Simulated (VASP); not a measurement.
PrHRh3:

```xyz
5
Lattice="2.0303 -4.4044 0.0000 2.0303 4.4044 0.0000 0.0000 0.0000 4.8319" Properties=species:S:1:pos:R:3 pbc="T T T"
Pr    0.0000    0.0000    0.0000
H     2.0303    0.0000    2.4160
Rh    1.0152    2.2022    0.0000
Rh    1.0152   -2.2022    0.0000
Rh    0.0000    0.0000    2.4160
```

The cell was generated, and may not be a known phase.

| Item | Value |
| --- | --- |
| Program | VASP 6.6.1 |
| Task | relaxation of cell and atoms |
| Functional | PBE |
| Potentials or basis | VASP PAW PBE potentials, release 64 (Pr_3, H, Rh_pv), 4f in core |
| Cutoff | 500 eV |
| k mesh | 4 × 4 × 4 |
| Occupations | gaussian, width 0.2 eV |
| Spin | no spin polarisation |

At the start: pressure 54.5 GPa; volume 17.28 Å³/atom.

Q: Where does the relaxation end?

A: Over 10 steps the energy falls by 1004.2 meV/atom and the volume is 25.20 Å³/atom (+45.8 %); space group Cmmm (No. 65, to 0.1 Å) before and after.

The path:
| step | energy change (eV) | largest force (eV/Å) | pressure (GPa) | volume (Å³) |
| --- | --- | --- | --- | --- |
| 1 | 0.0000 | 0.0000 | 54.52 | 86.42 |
| 2 | -1.2319 | 0.0000 | -9.17 | 179.86 |
| 3 | -4.6158 | 0.0000 | -0.75 | 121.79 |
| 4 | -4.6425 | 0.0000 | 0.49 | 119.58 |
| 5 | -4.6486 | 0.0000 | 1.72 | 117.61 |
| 6 | -4.9438 | 0.0000 | 0.31 | 122.52 |
| 7 | -5.0049 | 0.0000 | -0.05 | 126.48 |
| 8 | -5.0075 | 0.0000 | -0.04 | 125.83 |
| 9 | -5.0202 | 0.0000 | -0.21 | 125.96 |
| 10 | -5.0211 | 0.0000 | -0.24 | 125.99 |

Final structure:
```xyz
5
Lattice="2.2585 -5.3649 0.0000 2.2585 5.3649 0.0000 0.0000 0.0000 5.1990" Properties=species:S:1:pos:R:3 pbc="T T T"
Pr    0.0000    0.0000    0.0000
H     2.2585    0.0000    2.5995
Rh    1.1293    2.6824    0.0000
Rh    1.1293   -2.6824    0.0000
Rh    0.0000    0.0000    2.5995
```

Caveat: the k points lie up to 0.38 Å⁻¹ apart in the final cell, too coarse for converged energies and pressures of a metal; the volume moved by over 15 % at a fixed basis, so the end points are rough.

Cost: the PBE cell relaxation behind this (5 atoms in its input) took 4.4 min of wall time on one MPI rank of Intel Xeon 6975P-C (Granite Rapids). The command was `mpirun -np 1 vasp_std > vasp.out`. The host was shared with other jobs, which can slow a run.
